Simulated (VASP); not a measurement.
# Mg (P6/mmm) in VASP: a series of runs

The runs below take Mg through relaxation of cell and atoms, with PBE.

Program: VASP 6.6.1. These are calculated values, not measurements. Logs are shortened: lines on timing, memory, paths and dates and some standing lists are left out, and cuts for length are marked.

## Step 1: The cell of the first run

Symmetry: P6/mmm, No. 191, hexagonal system. Conventional cell: a = 4.248 Å, b = 4.248 Å, c = 2.634 Å, α = 90.00°, β = 90.00°, γ = 120.00°. Within 3.5 Å of Mg (site symmetry 6/mmm) lie 14 Mg at 2.63 to 2.78 Å. Mg (site symmetry -6m2) has 11 Mg at 2.45 to 2.78 Å within 3.2 Å.

This isn't the form of Mg at room conditions, which is hcp.

## Step 2: Relaxation of cell and atoms, PBE, target pressure 50 GPa, at which the enthalpy is minimised

Contents of INCAR:

```
ALGO = Normal
EDIFF = 1E-6
EDIFFG = -0.005
ENCUT = 600
GGA = PE
IBRION = 2
ISIF = 3
ISMEAR = -1
LASPH = True
LCHARG = False
LREAL = False
LWAVE = False
NELM = 60
NSW = 60
PREC = Accurate
PSTRESS = 500.0
SIGMA = 0.1
```

Contents of KPOINTS:

```
k-points
0
Gamma
  9 9 12
```

Contents of POSCAR:

```
Mg
1.0
    4.2479745796      0.0000000000      0.0000000000
   -2.1239872898      3.6788539005      0.0000000000
    0.0000000000      0.0000000000      2.6337442393
Mg
3
Direct
    0.0000000000      0.0000000000      0.0000000000
    0.3333333333      0.6666666667      0.5000000000
    0.6666666667      0.3333333333      0.5000000000
```

Potentials or basis: VASP PAW PBE potentials, release 64 (Mg).

The run is started by

```console
$ cat potpaw_PBE.64/Mg/POTCAR > POTCAR
$ mpirun -np 1 vasp_std > vasp.out
```

OUTCAR:

```text
EDIFF = 1E-6
   EDIFFG = -0.005
   ENCUT = 600
   GGA = PE
   IBRION = 2
   ISIF = 3
   ISMEAR = -1
   LASPH = True
   LREAL = False
   NELM = 60
   NSW = 60
   PREC = Accurate
   PSTRESS = 500.0

 ion  position               nearest neighbor table
   1  0.000  0.000  0.000-   2 2.78   3 2.78   2 2.78   3 2.78   2 2.78   2 2.78   3 2.78   3 2.78
                             3 2.78   3 2.78   2 2.78   2 2.78
   2  0.333  0.667  0.500-   3 2.45   3 2.45   3 2.45   1 2.78   1 2.78   1 2.78   1 2.78   1 2.78
                             1 2.78   3 3.60   3 3.60   3 3.60   3 3.60   3 3.60   3 3.60
   3  0.667  0.333  0.500-   2 2.45   2 2.45   2 2.45   1 2.78   1 2.78   1 2.78   1 2.78   1 2.78
                             1 2.78   2 3.60   2 3.60   2 3.60   2 3.60   2 3.60   2 3.60

  LATTYP: Found a hexagonal cell.
 ALAT       =     4.2479745796
 C/A-ratio  =     0.6200000000

  Lattice vectors:

 A1 = (   4.2479745796,   0.0000000000,   0.0000000000)
 A2 = (  -2.1239872898,   3.6788539005,   0.0000000000)
 A3 = (   0.0000000000,   0.0000000000,   2.6337442393)

Analysis of symmetry for initial positions (statically):
=====================================================================
 Subroutine PRICEL returns:
 Original cell was already a primitive cell.

 Routine SETGRP: Setting up the symmetry group for a
 hexagonal supercell.

 Subroutine GETGRP returns: Found 24 space group operations
 (whereof 24 operations were pure point group operations)
 out of a pool of 24 trial point group operations.

The static configuration has the point symmetry D_6h.

Analysis of symmetry for dynamics (positions and initial velocities):
=====================================================================
 Subroutine PRICEL returns:
 Original cell was already a primitive cell.

 Routine SETGRP: Setting up the symmetry group for a
 hexagonal supercell.

 Subroutine GETGRP returns: Found 24 space group operations
 (whereof 24 operations were pure point group operations)
 out of a pool of 24 trial point group operations.

The dynamic configuration has the point symmetry D_6h.

 Subroutine INISYM returns: Found 24 space group operations
 (whereof 24 operations are pure point group operations),
 and found     1 'primitive' translations

----------------------------------------------------------------------------------------

                                     Primitive cell

  volume of cell :      41.1593

  direct lattice vectors                    reciprocal lattice vectors
     4.247974580  0.000000000  0.000000000     0.235406305  0.135911894  0.000000000
    -2.123987290  3.678853901  0.000000000     0.000000000  0.271823787  0.000000000
     0.000000000  0.000000000  2.633744239     0.000000000  0.000000000  0.379687589

  length of vectors
     4.247974580  4.247974580  2.633744239     0.271823787  0.271823787  0.379687589

  position of ions in fractional coordinates (direct lattice)
     0.000000000  0.000000000  0.000000000
     0.333333333  0.666666667  0.500000000
     0.666666667  0.333333333  0.500000000

  ion indices of the primitive-cell ions
   primitive index   ion index
                 1           1
                 2           2
                 3           3

----------------------------------------------------------------------------------------

 KPOINTS: k-points

Automatic generation of k-mesh.
 Grid dimensions read from file:
 generate k-points for:    9    9   12

 Generating k-lattice:

  Cartesian coordinates                     Fractional coordinates (reciprocal lattice)
     0.026156256  0.015101322  0.000000000     0.111111111 -0.000000000  0.000000000
     0.000000000  0.030202643  0.000000000     0.000000000  0.111111111  0.000000000
     0.000000000  0.000000000  0.031640632     0.000000000  0.000000000  0.083333333

  Length of vectors
     0.030202643  0.030202643  0.031640632

  Shift w.r.t. Gamma in fractional coordinates (k-lattice)
     0.000000000  0.000000000  0.000000000

 Subroutine IBZKPT returns following result:
 ===========================================

 Found     84 irreducible k-points:

 Following reciprocal coordinates:
            Coordinates               Weight
  0.000000  0.000000  0.000000      1.000000
  0.111111  0.000000  0.000000      6.000000
  0.222222  0.000000  0.000000      6.000000
  0.333333  0.000000  0.000000      6.000000
  0.444444  0.000000  0.000000      6.000000
  0.111111  0.111111  0.000000      6.000000
[... 16 lines left out ...]
  0.333333  0.222222  0.083333     24.000000
  0.333333  0.333333  0.083333      4.000000
 [... further k-points ...]
   k-points           NKPTS =     84   k-points in BZ     NKDIM =     84   number of bands    NBANDS=      7
   number of dos      NEDOS =    301   number of ions     NIONS =      3
   total plane-waves  NPLWV =  31104
   dimension x,y,z NGX =    36 NGY =   36 NGZ =   24
   dimension x,y,z NGXF=    72 NGYF=   72 NGZF=   48
   ions per type =               3
   NGX,Y,Z   is equivalent  to a cutoff of  14.09, 14.09, 15.15 a.u.
   NGXF,Y,Z  is equivalent  to a cutoff of  28.18, 28.18, 30.30 a.u.
 SYSTEM =  unknown system
   PREC   = accura    normal or accurate (medium, high low for compatibility)
   ISTART =      0    job   : 0-new  1-cont  2-samecut
   ICHARG =      2    charge: 1-file 2-atom 10-const
   ISPIN  =      1    spin polarized calculation?
   LNONCOLLINEAR =      F non collinear calculations
   LSORBIT =      F    spin-orbit coupling
   LASPH  =      T    aspherical Exc in radial PAW
   ENCUT  =  600.0 eV  44.10 Ry    6.64 a.u.   8.48  8.48  5.26*2*pi/ulx,y,z
   NELM   =     60;   NELMIN=  2; NELMDL= -5     # of ELM steps
   EDIFF  = 0.1E-05   stopping-criterion for ELM
   LREAL  =      F    real-space projection
   EDIFFG = -.5E-02   stopping-criterion for IOM
   NSW    =     60    number of steps for IOM
   IBRION =      2    ionic relax: 0-MD 1-quasi-New 2-CG
   NFREE  =      1    steps in history (QN), initial steepest desc. (CG)
   ISIF   =      3    stress and relaxation
   ISYM   =      2    0-nonsym 1-usesym 2-fastsym
   POTIM  = 0.5000    time-step for ionic-motion
   TEBEG  =    0.0;   TEEND  =   0.0 temperature during run
   PSTRESS=  500.0 pullay stress
   NELECT =       6.0000    total number of electrons
   NUPDOWN=      -1.0000    fix difference up-down
   EMIN   =  10.00;   EMAX   =-10.00  energy-range for DOS
   EFERMI =   0.00;   METHOD = LEGACY
   ISMEAR =    -1;   SIGMA  =   0.10  broadening in eV -4-tet -1-fermi 0-gaus
   EFERMI_NEDOS =   21; number of points for ismear=-14 and -15
   IALGO  =     38    algorithm
   IMIX   =      4    mixing-type and parameters
     AMIX     =   0.40;   BMIX     =  1.00
     AMIX_MAG =   1.60;   BMIX_MAG =  1.00
  volume/ion in A,a.u.               =      13.72        92.59
  Fermi-wavevector in a.u.,A,eV,Ry     =   0.861594  1.628176 10.100202  0.742344
  Thomas-Fermi vector in A             =   1.979271
   LORBIT       =      0    0 simple, 1 ext, 2 COOP (PROOUT), +10 PAW based schemes
   GGA     = PE    functional components
   LHFCALC =     F    Hartree Fock is set to
   AEXX    =    0.0000 exact exchange contribution
   IVDW    =     0    specifies the selected vdW correction
   LEPSILON=     F    determine dielectric tensor
   LRPA    =     F    only Hartree local field effects (RPA)
 conjugate gradient relaxation of ions
 non-spin polarized calculation
  energy-cutoff  :      600.00
  volume of cell :       41.16
 maximum number of plane-waves:      1414
 NGX is ok and might be reduce to    36

--------------------------------------- Ionic step        1  -------------------------------------------

 number of electron       6.0000000 magnetization

 Free energy of the ion-electron system (eV)
  ---------------------------------------------------
  ext. energy  EPLUGINS =         0.00000000
  ---------------------------------------------------
  free energy    TOTEN  =        -1.41796445 eV

  energy without entropy =       -1.39170971  energy(sigma->0) =       -1.40483708

------------------------ aborting loop because EDIFF is reached ----------------------------------------

  FORCE on cell =-STRESS in cart. coord.  units (eV):
  Direction    XX          YY          ZZ          XY          YZ          ZX
  --------------------------------------------------------------------------------------
  -------------------------------------------------------------------------------------
  Total       13.8856250     13.8856250     11.6201188      0.0000000     -0.0000000      0.0000000
  in kB      540.5152691    540.5152691    452.3276122      0.0000000     -0.0000000      0.0000000
  external PRESSURE =      11.1193835 kB  Pullay stress =     500.0000000 kB
[... 141 lines left out ...]
  enthalpy is  TOTEN    =        11.4032315303 eV   P V=       12.8152706219

--------------------------------------- Ionic step        5  -------------------------------------------

 number of electron       6.0000000 magnetization

 Free energy of the ion-electron system (eV)
  ---------------------------------------------------
  ext. energy  EPLUGINS =         0.00000000
  ---------------------------------------------------
  free energy    TOTEN  =        -1.50245000 eV

  energy without entropy =       -1.47711811  energy(sigma->0) =       -1.48978405

 E-fermi :   6.0321     XC(G=0): -10.2333

 val. band max:        6.0146135337   @ k =   0.3333   0.0000   0.3333
 cond. band min:       6.0501326627   @ k =   0.0000   0.0000   0.0833
 fundamental gap:      0.0355191291
 Fermi energy:         6.0320836601

 k-point     1 :       0.0000    0.0000    0.0000
  band No.  band energies     occupation
      1      -3.4558      2.00000
      2       5.9172      1.51856
      3       5.9172      1.51856
      4       5.9472      1.40069
      5       5.9472      1.40069
      6       8.6337      0.00000
      7       9.0956      0.00000
[... 221 lines left out ...]
 k-point    24 :       0.3333    0.3333    0.0833
  band No.  band energies     occupation
      1       0.2200      2.00000
      2       0.2350      2.00000
      3       0.2350      2.00000
      4       9.9779      0.00000
      5      10.1302      0.00000
      6      10.1302      0.00000
      7      16.4157      0.00000

 [... further k-points ...]
[... 5 lines left out ...]
  --------------------------------------------------------------------------------------
  -------------------------------------------------------------------------------------
  Total       12.8947424     12.8947424     12.9127380      0.0000000      0.0000000     -0.0000000
  in kB      499.6298759    499.6298759    500.3271507      0.0000000      0.0000000     -0.0000000
  external PRESSURE =      -0.1376992 kB  Pullay stress =     500.0000000 kB
[... 18 lines left out ...]
  FREE ENERGIE OF THE ION-ELECTRON SYSTEM (eV)
  ---------------------------------------------------
  free  energy   TOTEN  =        -1.5024500002 eV

  energy  without entropy=       -1.4771181092  energy(sigma->0) =       -1.48978405

  enthalpy is  TOTEN    =        11.4018447342 eV   P V=       12.9042947344

 reached required accuracy - stopping structural energy minimisation
```

Wall time 32 s (1 thread of AMD EPYC 9R45 (Zen 5), shared host); peak memory 0.16 GiB.

Results:

```yaml
Free_energy: -1.5025 eV
Relaxed_volume: 13.78 Å³/atom
Relaxed_cell: a = 4.300 Å, b = 4.300 Å, c = 2.582 Å, α = 90.00°, β = 90.00°, γ = 120.00°
Space_group_after_relaxing_to_0.1_Å: P6/mmm (No. 191)
Energy_change_on_relaxing_the_run_minimises_the_enthalpy: -28.2 meV/atom
Ionic_steps: 5
Pressure_after_relaxing: 50.0 GPa
Band_gap_on_the_k_mesh: zero (bands 3 and 4 overlap by 5.06 eV)
```

Step by step:
| step | energy change (eV) | largest force (eV/Å) | pressure (GPa) | volume (Å³) |
| --- | --- | --- | --- | --- |
| 1 | 0.0000 | 0.0000 | 51.11 | 41.16 |
| 2 | -0.1945 | 0.0000 | 48.31 | 41.71 |
| 3 | -0.1628 | 0.0000 | 48.82 | 41.60 |
| 4 | 0.0059 | 0.0000 | 51.32 | 41.06 |
| 5 | -0.0845 | 0.0000 | 49.99 | 41.35 |

Final structure:
```cif
data_structure
_symmetry_space_group_name_H-M 'P 1'
_symmetry_Int_Tables_number 1
_cell_length_a 4.3000
_cell_length_b 4.3000
_cell_length_c 2.5823
_cell_angle_alpha 90.000
_cell_angle_beta 90.000
_cell_angle_gamma 120.000
_cell_volume 41.35
loop_
_atom_site_label
_atom_site_type_symbol
_atom_site_fract_x
_atom_site_fract_y
_atom_site_fract_z
_atom_site_occupancy
Mg1 Mg 0.00000 0.00000 0.00000 1
Mg2 Mg 0.33333 0.66667 0.50000 1
Mg3 Mg 0.66667 0.33333 0.50000 1
```

Caveat: the cell is relaxed towards a set pressure, so the run minimises the enthalpy, not the energy.

## Step 3: Relaxation of cell and atoms, PBE, target pressure 50 GPa, at which the enthalpy is minimised

Contents of INCAR:

```
SYSTEM = Mg
PREC     = Accurate       ! precision mode
ENCUT    = 600            ! plane-wave cutoff, eV
EDIFF    = 1E-7           ! SCF threshold, eV
ISMEAR   = -1             ! smearing method
SIGMA    = 0.1            ! smearing width, eV
LREAL    = .FALSE.        ! projectors in reciprocal space
LASPH    = .TRUE.         ! aspherical terms in the spheres
NELM     = 100            ! most SCF steps
ALGO     = Normal         ! electronic algorithm
ISIF     = 3              ! what is computed and relaxed
LWAVE    = .FALSE.        ! write WAVECAR
LCHARG   = .FALSE.        ! write CHGCAR
GGA      = PE             ! functional
IBRION   = 2              ! ionic algorithm
NSW      = 32             ! ionic steps
EDIFFG   = -0.005         ! ionic threshold
PSTRESS  = 500.0
```

Contents of KPOINTS:

```
Automatic mesh
0
G
  9 9 12
  0 0 0
```

Contents of POSCAR:

```
Mg
1.0
    4.2953593828      0.0000000000      0.0000000000
   -2.1476796914      3.7198903439      0.0000000000
    0.0000000000      0.0000000000      2.5805050766
Mg
3
Direct
    0.0000000000      0.0000000000      0.0000000000
    0.3333333333      0.6666666667      0.5000000000
    0.6666666667      0.3333333333      0.5000000000
```

Potentials or basis: VASP PAW PBE potentials, release 64 (Mg).

The run is started by

```console
$ cat potpaw_PBE.64/Mg/POTCAR > POTCAR
$ mpirun -np 1 vasp_std > vasp.out
```

Wall time 26 s (1 thread of AMD EPYC 9R45 (Zen 5), shared host); peak memory 0.17 GiB.

Results (log left out):

```
Free energy                                                : -1.5011 eV
Relaxed volume                                             : 13.78 Å³/atom
Relaxed cell                                               : a = 4.299 Å, b = 4.299 Å, c = 2.583 Å, α = 90.00°, β = 90.00°, γ = 120.00°
Space group after relaxing (to 0.1 Å)                      : P6/mmm (No. 191)
Energy change on relaxing (the run minimises the enthalpy) : -11.9 meV/atom
Ionic steps                                                : 3
Pressure after relaxing                                    : 50.0 GPa
Band gap on the k mesh                                     : zero (bands 3 and 4 overlap by 5.06 eV)
```

Step by step:
| step | energy change (eV) | largest force (eV/Å) | pressure (GPa) | volume (Å³) |
| --- | --- | --- | --- | --- |
| 1 | 0.0000 | 0.0000 | 50.54 | 41.23 |
| 2 | -0.0864 | 0.0000 | 49.25 | 41.51 |
| 3 | -0.0356 | 0.0000 | 50.01 | 41.35 |

Final structure:
```yaml
crystal:
  lattice:
    - [4.29943, 0.00000, 0.00000]
    - [-2.14972, 3.72342, 0.00000]
    - [0.00000, 0.00000, 2.58271]
  atoms:
    - { symbol: Mg, position: [0.00000, 0.00000, 0.00000] }
    - { symbol: Mg, position: [0.33333, 0.66667, 0.50000] }
    - { symbol: Mg, position: [0.66667, 0.33333, 0.50000] }
```

Levels at points of the mesh, in eV from the Fermi level:
```tsv
k point	band 1	band 2	band 3	band 4	band 5	band 6
(0.00, 0.00, 0.00)	-9.49	-0.11	-0.11	-0.08	-0.08	2.60
(0.00, 0.00, 0.50)	-4.15	-3.99	4.07	4.07	4.27	4.27
```

Caveat: the cell is relaxed towards a set pressure, so the run minimises the enthalpy, not the energy.

The gap in the log of VASP goes by the Fermi energy; the results here count the filled bands.